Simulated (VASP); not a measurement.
# SiGe in VASP: notebook

SiGe is run at these levels: PBE+D3(BJ); tasks: single point.

Program: VASP 6.6.1. These are calculated values, not measurements. Logs are shortened: lines on timing, memory, paths and dates and some standing lists are left out, and cuts for length are marked.

**1. The cell of the first run**

The cell holds a slab with vacuum, 4 atoms: a = 3.921 Å, b = 3.921 Å, c = 18.676 Å, α = 90.00°, β = 90.00°, γ = 120.00°.

**2. Single point, PBE+D3(BJ) (layers slid over each other)**

Input file INCAR:

```
SYSTEM = SiGe
PREC     = Accurate       ! precision mode
ENCUT    = 410            ! plane-wave cutoff, eV
EDIFF    = 1E-6           ! SCF threshold, eV
ISMEAR   = 0              ! smearing method
SIGMA    = 0.1            ! smearing width, eV
LREAL    = .FALSE.        ! projectors in reciprocal space
LASPH    = .TRUE.         ! aspherical terms in the spheres
NELM     = 120            ! most SCF steps
ALGO     = Normal         ! electronic algorithm
ISIF     = 2              ! what is computed and relaxed
LWAVE    = .FALSE.        ! write WAVECAR
LCHARG   = .FALSE.        ! write CHGCAR
LDIPOL   = .TRUE.       
IDIPOL   = 3            
DIPOL    = 0.5 0.5 0.374
GGA      = PE             ! functional
IVDW     = 12             ! dispersion correction
NBANDS   = 26             ! bands
GGA_COMPAT= .FALSE.      
NELMDL   = -8
```

Input file KPOINTS:

```
Automatic mesh
0
G
  9 9 1
  0 0 0
```

Input file POSCAR:

```
SiGe
1.0
    3.9206517267      0.0000000000      0.0000000000
   -1.9603258633      3.3953839947      0.0000000000
    0.0000000000      0.0000000000     18.6760188438
Si Ge
2 2
Direct
    0.3333333333      0.6666666667      0.2724354406
    0.0000000000      1.5000000000      0.5073896596
    0.6666666667      0.3333333333      0.2409507100
    0.3333333333      1.1666666667      0.4759049290
```

Potentials or basis: VASP PAW PBE potentials, release 64 (Si, Ge_d).

Command:

```sh
$ cat potpaw_PBE.64/Si/POTCAR potpaw_PBE.64/Ge_d/POTCAR > POTCAR
$ mpirun -np 1 vasp_std > vasp.out
```

OUTCAR:

```text
SYSTEM = SiGe
   PREC = Accurate
   ENCUT = 410
   EDIFF = 1E-6
   ISMEAR = 0
   LREAL = .FALSE.
   LASPH = .TRUE.
   NELM = 120
   ISIF = 2
   GGA = PE
   IVDW = 12
   NELMDL = -8
 IVDW          = 12

 ion  position               nearest neighbor table
   1  0.333  0.667  0.272-   3 2.34   3 2.34   3 2.34
   2  0.000  0.500  0.507-   4 2.34   4 2.34   4 2.34
   3  0.667  0.333  0.241-   1 2.34   1 2.34   1 2.34
   4  0.333  0.167  0.476-   2 2.34   2 2.34   2 2.34

  LATTYP: Found a hexagonal cell.
 ALAT       =     3.9206517267
 C/A-ratio  =     4.7634985573

  Lattice vectors:

 A1 = (   3.9206517267,   0.0000000000,   0.0000000000)
 A2 = (  -1.9603258633,   3.3953839947,   0.0000000000)
 A3 = (   0.0000000000,   0.0000000000,  18.6760188438)

Analysis of symmetry for initial positions (statically):
=====================================================================
 Subroutine PRICEL returns:
 Original cell was already a primitive cell.

 Routine SETGRP: Setting up the symmetry group for a
 hexagonal supercell.

 Subroutine GETGRP returns: Found  2 space group operations
 (whereof  2 operations were pure point group operations)
 out of a pool of 24 trial point group operations.

The static configuration has the point symmetry C_1h.

Analysis of symmetry for dynamics (positions and initial velocities):
=====================================================================
 Subroutine PRICEL returns:
 Original cell was already a primitive cell.

 Routine SETGRP: Setting up the symmetry group for a
 hexagonal supercell.

 Subroutine GETGRP returns: Found  2 space group operations
 (whereof  2 operations were pure point group operations)
 out of a pool of 24 trial point group operations.

The dynamic configuration has the point symmetry C_1h.

 Subroutine INISYM returns: Found  2 space group operations
 (whereof  2 operations are pure point group operations),
 and found     1 'primitive' translations

----------------------------------------------------------------------------------------

                                     Primitive cell

  volume of cell :     248.6174

  direct lattice vectors                    reciprocal lattice vectors
     3.920651727  0.000000000  0.000000000     0.255059635  0.147258749  0.000000000
    -1.960325863  3.395383995  0.000000000     0.000000000  0.294517498  0.000000000
     0.000000000  0.000000000 18.676018844     0.000000000  0.000000000  0.053544602

  length of vectors
     3.920651727  3.920651727 18.676018844     0.294517498  0.294517498  0.053544602

  position of ions in fractional coordinates (direct lattice)
     0.333333333  0.666666667  0.272435441
     1.000000000  0.500000000  0.507389660
     0.666666667  0.333333333  0.240950710
     0.333333333  0.166666667  0.475904929

  ion indices of the primitive-cell ions
   primitive index   ion index
                 1           1
                 2           2
                 3           3
                 4           4

----------------------------------------------------------------------------------------

 KPOINTS: Automatic mesh

Automatic generation of k-mesh.
 Grid dimensions read from file:
 generate k-points for:    9    9    1

 Generating k-lattice:

  Cartesian coordinates                     Fractional coordinates (reciprocal lattice)
     0.028339959  0.016362083  0.000000000     0.111111111  0.000000000  0.000000000
     0.000000000  0.032724166  0.000000000     0.000000000  0.111111111  0.000000000
     0.000000000  0.000000000  0.053544602     0.000000000  0.000000000  1.000000000

  Length of vectors
     0.032724166  0.032724166  0.053544602

  Shift w.r.t. Gamma in fractional coordinates (k-lattice)
     0.000000000  0.000000000  0.000000000

 Subroutine IBZKPT returns following result:
 ===========================================

 Found     25 irreducible k-points:

 Following reciprocal coordinates:
            Coordinates               Weight
  0.000000  0.000000  0.000000      1.000000
  0.111111 -0.000000  0.000000      2.000000
  0.000000  0.111111  0.000000      4.000000
  0.222222 -0.000000  0.000000      2.000000
  0.000000  0.222222  0.000000      4.000000
  0.333333  0.000000  0.000000      2.000000
[... 16 lines left out ...]
 -0.222222 -0.444444  0.000000      4.000000
  0.444444  0.333333  0.000000      4.000000
   k-points           NKPTS =     25   k-points in BZ     NKDIM =     25   number of bands    NBANDS=     26
   number of dos      NEDOS =    301   number of ions     NIONS =      4
   total plane-waves  NPLWV =  98784
   dimension x,y,z NGX =    28 NGY =   28 NGZ =  126
   dimension x,y,z NGXF=    56 NGYF=   56 NGZF=  252
   ions per type =               2   2
   NGX,Y,Z   is equivalent  to a cutoff of  11.87, 11.87, 11.22 a.u.
   NGXF,Y,Z  is equivalent  to a cutoff of  23.75, 23.75, 22.43 a.u.
 SYSTEM =  SiGe
   PREC   = accura    normal or accurate (medium, high low for compatibility)
   ISTART =      0    job   : 0-new  1-cont  2-samecut
   ICHARG =      2    charge: 1-file 2-atom 10-const
   ISPIN  =      1    spin polarized calculation?
   LNONCOLLINEAR =      F non collinear calculations
   LSORBIT =      F    spin-orbit coupling
   LASPH  =      T    aspherical Exc in radial PAW
   ENCUT  =  410.0 eV  30.13 Ry    5.49 a.u.   6.47  6.47 30.83*2*pi/ulx,y,z
   NELM   =    120;   NELMIN=  2; NELMDL= -8     # of ELM steps
   EDIFF  = 0.1E-05   stopping-criterion for ELM
   LREAL  =      F    real-space projection
   EDIFFG = 0.1E-04   stopping-criterion for IOM
   NSW    =      0    number of steps for IOM
   IBRION =     -1    ionic relax: 0-MD 1-quasi-New 2-CG
   NFREE  =      0    steps in history (QN), initial steepest desc. (CG)
   ISIF   =      2    stress and relaxation
   ISYM   =      2    0-nonsym 1-usesym 2-fastsym
   POTIM  = 0.5000    time-step for ionic-motion
   TEBEG  =    0.0;   TEEND  =   0.0 temperature during run
   PSTRESS=    0.0 pullay stress
   NELECT =      36.0000    total number of electrons
   NUPDOWN=      -1.0000    fix difference up-down
   EMIN   =  10.00;   EMAX   =-10.00  energy-range for DOS
   EFERMI =   0.00;   METHOD = LEGACY
   ISMEAR =     0;   SIGMA  =   0.10  broadening in eV -4-tet -1-fermi 0-gaus
   EFERMI_NEDOS =   21; number of points for ismear=-14 and -15
   IALGO  =     38    algorithm
   IMIX   =      4    mixing-type and parameters
     AMIX     =   0.40;   BMIX     =  1.00
     AMIX_MAG =   1.60;   BMIX_MAG =  1.00
  volume/ion in A,a.u.               =      62.15       419.44
  Fermi-wavevector in a.u.,A,eV,Ry     =   0.859670  1.624541 10.055151  0.739033
  Thomas-Fermi vector in A             =   1.977060
   LORBIT       =      0    0 simple, 1 ext, 2 COOP (PROOUT), +10 PAW based schemes
   GGA     = PE    functional components
   LHFCALC =     F    Hartree Fock is set to
   AEXX    =    0.0000 exact exchange contribution
   IVDW    =    12    specifies the selected vdW correction
   LEPSILON=     F    determine dielectric tensor
   LRPA    =     F    only Hartree local field effects (RPA)
 non-spin polarized calculation
 Gauss-broadening in eV      SIGMA  =   0.10
  energy-cutoff  :      410.00
  volume of cell :      248.62
 maximum number of plane-waves:      4741
 NGX is ok and might be reduce to    28
   NGX = 13   NGY = 13   NGZ = 61

 dipolmoment           0.000000      0.000000     -0.000003 electrons x Angstroem

 number of electron      35.9999996 magnetization

 dipolmoment           0.000000      0.000000      0.009697 electrons x Angstroem

 Free energy of the ion-electron system (eV)
  ---------------------------------------------------
  ext. energy  EPLUGINS =         0.00000000
  ---------------------------------------------------
  free energy    TOTEN  =       -17.56318690 eV

  energy without entropy =      -17.56318423  energy(sigma->0) =      -17.56318556

 E-fermi :  -1.2025     XC(G=0):  -4.3191

 val. band max:       -1.4671537651   @ k =   0.3333   0.3333   0.0000
 cond. band min:      -0.9256884432   @ k =  -0.1111  -0.4444   0.0000
 fundamental gap:      0.5414653219
 Fermi energy:        -1.2024898431

 k-point     1 :       0.0000    0.0000    0.0000
  band No.  band energies     occupation
      1     -25.5756      2.00000
      2     -25.5555      2.00000
      3     -25.5441      2.00000
      4     -25.5438      2.00000
      5     -25.5232      2.00000
      6     -25.5228      2.00000
[... 18 lines left out ...]
     25       2.3795      0.00000
     26       2.3802      0.00000

 k-point     2 :       0.1111   -0.0000    0.0000
  band No.  band energies     occupation
      1     -25.5748      2.00000
      2     -25.5547      2.00000
      3     -25.5445      2.00000
      4     -25.5438      2.00000
      5     -25.5232      2.00000
      6     -25.5232      2.00000
[... 18 lines left out ...]
     25       2.8461      0.00000
     26       2.9129      0.00000

 k-point     3 :       0.0000    0.1111    0.0000
  band No.  band energies     occupation
      1     -25.5748      2.00000
      2     -25.5547      2.00000
      3     -25.5444      2.00000
      4     -25.5440      2.00000
      5     -25.5236      2.00000
      6     -25.5228      2.00000
[... 18 lines left out ...]
     25       2.8668      0.00000
     26       2.8990      0.00000

 k-point     4 :       0.2222   -0.0000    0.0000
  band No.  band energies     occupation
      1     -25.5729      2.00000
      2     -25.5529      2.00000
      3     -25.5457      2.00000
      4     -25.5439      2.00000
      5     -25.5244      2.00000
      6     -25.5232      2.00000
[... 18 lines left out ...]
     25       3.9853      0.00000
     26       4.0418      0.00000

 k-point     5 :       0.0000    0.2222    0.0000
  band No.  band energies     occupation
      1     -25.5729      2.00000
      2     -25.5528      2.00000
      3     -25.5455      2.00000
      4     -25.5440      2.00000
      5     -25.5248      2.00000
      6     -25.5229      2.00000
[... 18 lines left out ...]
     25       4.0264      0.00000
     26       4.1089      0.00000

 k-point     6 :       0.3333    0.0000    0.0000
  band No.  band energies     occupation
      1     -25.5708      2.00000
      2     -25.5508      2.00000
      3     -25.5470      2.00000
      4     -25.5439      2.00000
      5     -25.5258      2.00000
      6     -25.5233      2.00000
[... 427 lines left out ...]
 k-point    21 :      -0.2222    0.4444    0.0000
  band No.  band energies     occupation
      1     -25.5697      2.00000
      2     -25.5496      2.00000
      3     -25.5470      2.00000
      4     -25.5446      2.00000
      5     -25.5263      2.00000
      6     -25.5234      2.00000
[... 18 lines left out ...]
     25       3.8139      0.00000
     26       4.1703      0.00000

 k-point    22 :       0.3333    0.2222    0.0000
  band No.  band energies     occupation
      1     -25.5685      2.00000
      2     -25.5485      2.00000
      3     -25.5475      2.00000
      4     -25.5448      2.00000
      5     -25.5264      2.00000
      6     -25.5241      2.00000
[... 18 lines left out ...]
     25       4.6164      0.00000
     26       5.4394      0.00000

 k-point    23 :      -0.2222   -0.4444    0.0000
  band No.  band energies     occupation
      1     -25.5685      2.00000
      2     -25.5484      2.00000
      3     -25.5474      2.00000
      4     -25.5449      2.00000
      5     -25.5267      2.00000
      6     -25.5238      2.00000
[... 18 lines left out ...]
     25       4.5525      0.00000
     26       5.4223      0.00000

 k-point    24 :       0.4444    0.3333    0.0000
  band No.  band energies     occupation
      1     -25.5685      2.00000
      2     -25.5484      2.00000
      3     -25.5475      2.00000
      4     -25.5448      2.00000
      5     -25.5266      2.00000
      6     -25.5239      2.00000
[... 18 lines left out ...]
     25       4.6300      0.00000
     26       5.3704      0.00000

 [... further k-points ...]

------------------------ aborting loop because EDIFF is reached ----------------------------------------

 vacuum level on the upper side and lower side of the slab       (xc-potential included)        -0.062        -0.163

 Edisp (eV)   -0.90118

 E8    (eV) :    -0.3985

  FORCE on cell =-STRESS in cart. coord.  units (eV):
  Direction    XX          YY          ZZ          XY          YZ          ZX
  --------------------------------------------------------------------------------------
  -------------------------------------------------------------------------------------
  Total      -0.31992    -0.36341    -0.74593     0.03766    -0.04870    -0.08435
  in kB      -2.06168    -2.34194    -4.80701     0.24272    -0.31384    -0.54359
  external pressure =       -3.07 kB  Pullay stress =        0.00 kB

 VOLUME and BASIS-vectors are now :
 -----------------------------------------------------------------------------
  energy-cutoff  :      410.00
  volume of cell :      248.62
      direct lattice vectors                 reciprocal lattice vectors
     3.920651727  0.000000000  0.000000000     0.255059635  0.147258749  0.000000000
    -1.960325863  3.395383995  0.000000000     0.000000000  0.294517498  0.000000000
     0.000000000  0.000000000 18.676018844     0.000000000  0.000000000  0.053544602

 POSITION                                       TOTAL-FORCE (eV/Angst)
 -----------------------------------------------------------------------------------
     -0.00000      2.26359      5.08801        -0.001860     -0.001074      0.131779
     -0.98016      1.69769      9.47602        -0.014429     -0.008331     -0.028805
      1.96033      1.13179      4.50000         0.018881      0.010901      0.023122
      0.98016      0.56590      8.88801        -0.002592     -0.001496     -0.126096
 -----------------------------------------------------------------------------------
    total drift:                                0.000014      0.000009      0.002384

  FREE ENERGIE OF THE ION-ELECTRON SYSTEM (eV)
  ---------------------------------------------------
  free  energy   TOTEN  =       -18.4643632540 eV

  energy  without entropy=      -18.4643605870  energy(sigma->0) =      -18.46436192

 vacuum level on the upper side and lower side of the slab         3.344         3.237
```

It took 1.8 min on 1 thread of Intel Xeon 6975P-C (Granite Rapids), shared host; peak memory 0.35 GiB.

Results:

- Free energy: -18.4644 eV
- Largest force: 0.132 eV/Å
- Band gap on the k mesh: 0.54 eV (least direct gap 0.59 eV)
- Dispersion energy per atom: -0.225 eV

Forces in eV/Å, atoms in the order of the input:
```
Si  -0.002 -0.001  0.132
Si  -0.014 -0.008 -0.029
Ge   0.019  0.011  0.023
Ge  -0.003 -0.001 -0.126
```

Caveat: the cell differs from its parent crystal (layers slid over each other).

[end of part 1 of 2]
